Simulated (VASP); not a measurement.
A run of VASP 6.6.1 is set up as follows.

File INCAR:

```
SYSTEM = SiO2
ALGO = Normal ; EDIFF = 1E-6
ENCUT = 1340 ; GGA = CA
GGA_COMPAT = .False. ; ISIF = 2
ISMEAR = 0 ; LASPH = .True.
LCHARG = .False. ; LREAL = .False.
LWAVE = .False. ; NBANDS = 25
NELM = 120 ; PREC = Accurate
SIGMA = 0.05
```

Contents of KPOINTS:

```
k-points
0
Gamma
  6 6 10
  0 0 0
```

File POSCAR:

```
SiO2
1.0
    4.3617916694      0.0000000000      0.0000000000
    0.0000000000      4.3617916694      0.0000000000
    0.0000000000      0.0000000000      2.4151240473
Si O
2 4
Direct
    0.5000000000      0.5000000000      0.5000000000
    0.0000000000      0.0000000000      0.0000000000
    0.6944252994      0.6944252994      0.0000000000
    0.1944252994      0.8055747006      0.5000000000
    0.3055747006      0.3055747006      0.0000000000
    0.8055747006      0.1944252994      0.5000000000
```

Potentials or basis: VASP PAW LDA potentials, release 64 (Si, O_h).

Command:

```sh
$ cat potpaw_LDA.64/Si/POTCAR potpaw_LDA.64/O_h/POTCAR > POTCAR
$ mpirun -np 1 vasp_std > vasp.out
```

Problem. What does it give for the band gap on the k mesh?

Solution. 5.89 eV.

Problem. Estimate the largest force.

Solution. 0.871 eV/Å.

Problem. Predict the pressure.

Solution. 12.0 GPa.

Forces on the atoms (eV/Å):
```
Si   0.000  0.000  0.000
Si   0.000  0.000  0.000
O   -0.616 -0.616  0.000
O   -0.616  0.616  0.000
O    0.616  0.616  0.000
O    0.616 -0.616  0.000
```

Caveat: the stress differs along the axes, from -16 to 69 GPa. A k mesh can miss the band edges.

Timing: the LDA single point behind this (6 atoms in its input) took 3.4 min (wall time) on one MPI rank of Intel Xeon Platinum 8488C (Sapphire Rapids). The host was shared, so the time is rough.
